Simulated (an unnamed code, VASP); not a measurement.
# NiO: VASP beside the unnamed code

The input POSCAR:

```
NiO
1.0
    0.0000000000      2.0913095100      2.0913095100
    4.1826190200      2.0913095100      2.0913095100
    4.1826190200      4.1826190200      0.0000000000
Ni O
2 2
Direct
    0.0000000000      0.0000000000      0.0000000000
    0.0000000000      0.0000000000      0.5000000000
    0.5000000000      0.5000000000      0.0000000000
    0.5000000000      0.5000000000      0.5000000000
```

INCAR.step1

```
PREC = Accurate ; ENCUT = 520
ISMEAR = 0 ; SIGMA = 0.05
LREAL = False ; LASPH = True
NELM = 150 ; ISPIN = 2
MAGMOM = 1.94 -1.9 -0.13 0.04 ; LMAXMIX = 4
LDAU = True ; LDAUTYPE = 2
LDAUL = 2 -1 ; LDAUU = 3 0
LDAUJ = 0 0 ; NBANDS = 28
GGA = PE ; ALGO = Normal
EDIFF = 1E-4 ; LWAVE = True
LCHARG = False
```

The input INCAR.step2:

```
PREC = Accurate ; ENCUT = 520
EDIFF = 1E-6 ; ISMEAR = 0
SIGMA = 0.05 ; LREAL = False
LASPH = True ; NELM = 150
ALGO = Normal ; ISIF = 2
LWAVE = False ; LCHARG = True
ISPIN = 2 ; MAGMOM = 1.94 -1.9 -0.13 0.04
LORBIT = 11 ; LMAXMIX = 4
LDAU = True ; LDAUTYPE = 2
LDAUL = 2 -1 ; LDAUU = 3 0
LDAUJ = 0 0 ; LDAUPRINT = 1
METAGGA = R2SCAN ; LMIXTAU = True
LELF = True ; LVHAR = True
NBANDS = 28 ; ISTART = 1
```

The input KPOINTS:

```
regular mesh
0
Gamma
  8 8 8
```

Input for the unnamed code:

```yaml
crystal:
  lattice:
    - [0.0, 2.09130951, 2.09130951]
    - [4.18261902, 2.09130951, 2.09130951]
    - [4.18261902, 4.18261902, 0.0]
  atoms:
    - { symbol: Ni, position: [0.0, 0.0, 0.0], spin: 2.0 }
    - { symbol: O, position: [0.5, 0.5, 0.0] }
    - { symbol: Ni, position: [0.0, 0.0, 0.5], spin: -2.0 }
    - { symbol: O, position: [0.5, 0.5, 0.5] }
basis:
  ecutwfc: 500
  ecutrho_ratio: 4
kpoints:
  mp_grid: { grid: [8, 8, 8] }
hamiltonian:
  xc: r2scan
  hubbard:
    sites:
      - { site: 0, l: d, u_eff: 3.0, starting_ns: [{ spin: up, occupation_matrix: s0up }, { spin: down, occupation_matrix: s0down }] }
      - { site: 2, l: d, u_eff: 3.0, starting_ns: [{ spin: up, occupation_matrix: s2up }, { spin: down, occupation_matrix: s2down }] }
    occupation_matrices:
      s0up:
        matrix:
          - [0.97, 0.0, 0.0, 0.0, 0.0]
          - [0.0, 0.97, 0.0, 0.0, 0.0]
          - [0.0, 0.0, 0.97, 0.0, 0.0]
          - [0.0, 0.0, 0.0, 0.97, 0.0]
          - [0.0, 0.0, 0.0, 0.0, 0.97]
      s0down:
        matrix:
          - [0.97, 0.0, 0.0, 0.0, 0.0]
          - [0.0, 0.02, 0.0, 0.0, 0.0]
          - [0.0, 0.0, 0.02, 0.0, 0.0]
          - [0.0, 0.0, 0.0, 0.97, 0.0]
          - [0.0, 0.0, 0.0, 0.0, 0.97]
      s2up:
        matrix:
          - [0.02, 0.0, 0.0, 0.0, 0.0]
          - [0.0, 0.97, 0.0, 0.0, 0.0]
          - [0.0, 0.0, 0.97, 0.0, 0.0]
          - [0.0, 0.0, 0.0, 0.02, 0.0]
          - [0.0, 0.0, 0.0, 0.0, 0.97]
      s2down:
        matrix:
          - [0.97, 0.0, 0.0, 0.0, 0.0]
          - [0.0, 0.97, 0.0, 0.0, 0.0]
          - [0.0, 0.0, 0.97, 0.0, 0.0]
          - [0.0, 0.0, 0.0, 0.97, 0.0]
          - [0.0, 0.0, 0.0, 0.0, 0.97]
    ns_hold: { iters: 12 }
scf:
  occupations: { method: gaussian, width: 0.05 }
  lower_state_search: "off"
  max_iter: 150
output:
  forces: true
  stress: true
  eigenvalues: true
  populations: true
  hubbard: { sites: [{ site: 0, l: d }, { site: 2, l: d }] }
  write_density: true
  write_potential: true
  elf: true
  volumetric_format: npy
magnetization:
  spin_polarized: true
```

Alike in both runs: task single point; functional r2SCAN; k mesh 8 × 8 × 8; occupations gaussian, width 0.05 eV; collinear spin; Hubbard terms Ni d U = 3.0 eV.

|  | VASP | unnamed code |
| --- | --- | --- |
| version | VASP 6.6.1 | unnamed code |
| potentials or method | VASP PAW PBE potentials, release 64 (Ni, O) | scalar-relativistic, plane waves, PAW |
| plane-wave cutoff (eV) | 520 | 500 |
| valence electrons in the cell | 32 | 48 |

VASP gave:

```
gap on the k mesh at the Fermi level (eV)                     : 2.45
least direct gap on the mesh (eV)                             : 3.18
pressure (GPa)                                                : -0.5
net moment per atom (μB)                                      : 0.00
size of the moment on the site where the two differ most (μB) : 1.81
```

Task: Estimate the unnamed code's values.

Result: gap on the k mesh at the Fermi level (eV): 1.06; least direct gap on the mesh (eV): 1.90; pressure (GPa): 11.5; net moment per atom (μB): 0.00; size of the moment on the site where the two differ most (μB): 1.72.

VASP's potentials were made for PBE, not for r2SCAN. Site moments also hang on the region over which each program counts them. The programs project onto different local orbitals, so the same U acts differently, and such runs can settle in different states. VASP's potentials hold 32 valence electrons a cell and the unnamed code's 48, so a difference there can come from the potentials and not from the codes. The unnamed code's warnings: specified occupation not kept, symmetry narrowed by occupation matrices.

Time and hardware:

- unnamed code: 99 s of wall time on 4 threads of an Arm Neoverse V1, started by `dft run input.yaml --threads 4 --pin off --max-ram 6144MiB --backend cpu --events-out ev --progress --plain --runs-dir out`.

Each time is that of a single run on a shared host, so it is rough. A time includes anything else that the run computed. The unnamed code was a development build. These times show the scale of the cost.
